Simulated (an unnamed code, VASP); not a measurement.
SiF5: VASP beside the unnamed code

The input INCAR:

```
SYSTEM = SiF5
PREC = Accurate ; ENCUT = 600
EDIFF = 1E-6 ; ISMEAR = 0
SIGMA = 0.2 ; LREAL = .False.
LASPH = .True. ; NELM = 80
ALGO = Normal ; ISIF = 3
LWAVE = .False. ; LCHARG = .False.
GGA = PE ; IBRION = 2
NSW = 36 ; EDIFFG = -0.08
```

The input KPOINTS:

```
regular mesh
0
Gamma
  5 5 5
  0 0 0
```

The input POSCAR:

```
SiF5
1.0
   -3.2000000000      3.2000000000      1.7000000000
    3.2000000000     -3.2000000000      1.7000000000
    3.2000000000      3.2000000000     -1.7000000000
Si F
1 5
Direct
    0.0000000000      0.0000000000      0.0000000000
    0.9200000000      0.2450000000      0.1650000000
    0.7550000000      0.9200000000      0.6750000000
    0.0800000000      0.7550000000      0.8350000000
    0.2450000000      0.0800000000      0.3250000000
    0.5000000000      0.5000000000      0.0000000000
```

Input for the unnamed code:

```yaml
crystal:
  lattice:
    - [-3.2, 3.2, 1.7]
    - [3.2, -3.2, 1.7]
    - [3.2, 3.2, -1.7]
  atoms:
    - { symbol: Si, position: [0.0, 0.0, 0.0] }
    - { symbol: F, position: [0.92, 0.245, 0.165] }
    - { symbol: F, position: [0.755, 0.92, 0.675] }
    - { symbol: F, position: [0.08, 0.755, 0.835] }
    - { symbol: F, position: [0.245, 0.08, 0.325] }
    - { symbol: F, position: [0.5, 0.5, 0.0] }
basis:
  ecutwfc: 420
kpoints:
  mp_grid: { grid: [5, 5, 5] }
hamiltonian:
  xc: pbe
scf:
  occupations: { method: gaussian, width: 0.2 }
  lower_state_search: "off"
output:
  forces: true
  stress: true
  eigenvalues: true
relax:
  adjacent_minimum: "off"
  f_tol: 0.08
  max_steps: 16
  cell: { stress_tol: 0.8 }
```

Alike in both runs: task relaxation of cell and atoms; functional PBE; k mesh 5 × 5 × 5; occupations gaussian, width 0.2 eV; no spin polarisation.

|  | VASP | unnamed code |
| --- | --- | --- |
| version | VASP 6.6.1 | unnamed code |
| potentials or method | VASP PAW PBE potentials, release 64 (Si, F), cutoff 600 eV | scalar-relativistic, plane waves, PAW |
| valence electrons in the cell | 39 | 39 |

```tsv
	VASP	unnamed code	unnamed code less VASP
gap on the k mesh at the Fermi level, each at its own relaxed structure (eV)	none	none	-
relaxed volume (Å³/atom)	14.84	14.86	+0.016
relaxed length of the cell vector where the two differ most in proportion (Å)	5.273	5.274	+0.0008
```

A gap of «none» marks a metal or a gap that the smearing closes.

The k mesh is coarse, so the values compare programs but aren't converged. Noted on VASP's run: the volume moved by over 15 %.

Cost of the runs:

- unnamed code: 13 s of wall time on 1 thread of an AMD EPYC 9R45 (Zen 5), started by `dft run input.yaml --threads 1 --pin off --max-ram 2560MiB --backend cpu --events-out ev --progress --plain --runs-dir out`.

Each run was timed once on a host shared with other jobs, which can slow it. The unnamed code's time covers its whole relaxation, of 11 steps. The unnamed code was a development build.
